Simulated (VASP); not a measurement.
# Pb: single point with PBEsol

The system is Pb.

```
Pb
1.0
     0.00000    2.44248    2.44248
     2.44248    0.00000    2.44248
     2.44248    2.44248    0.00000
Pb
1
Direct
  0.00000 0.00000 0.00000
```

```yaml
Program: VASP 6.6.1
Task: single point
Functional: PBEsol
Potentials_or_basis: VASP PAW PBE potentials, release 64 (Pb_d)
Cutoff: 500 eV
k_mesh: 14 × 14 × 14
Occupations: gaussian, width 0.1 eV
Spin: no spin polarisation
```

```json
{
 "Pressure": "1.5 GPa",
 "Band gap on the k mesh": "zero (bands 7 and 8 overlap by 9.38 eV)"
}
```

Levels at points of the mesh, in eV from the Fermi level:
| k point | band 5 | band 6 | band 7 | band 8 | band 9 | band 10 |
| --- | --- | --- | --- | --- | --- | --- |
| (0.00, 0.00, 0.00) | -16.91 | -12.09 | 7.68 | 7.68 | 7.68 | 9.74 |
| (0.50, 0.00, 0.00) | -16.75 | -8.22 | -4.47 | 5.75 | 5.75 | 9.20 |
| (0.50, 0.50, 0.00) | -16.72 | -6.71 | -3.49 | 2.03 | 2.03 | 5.44 |

It took 54 s on 1 thread of Intel(R) Xeon(R) Processor (Emerald Rapids) (shared host), peak memory 0.18 GiB.

Caveat: the PAW data sets were made with another functional, which shifts forces and pressure a little; spin-orbit coupling is left out, which moves the levels of the heavy elements.
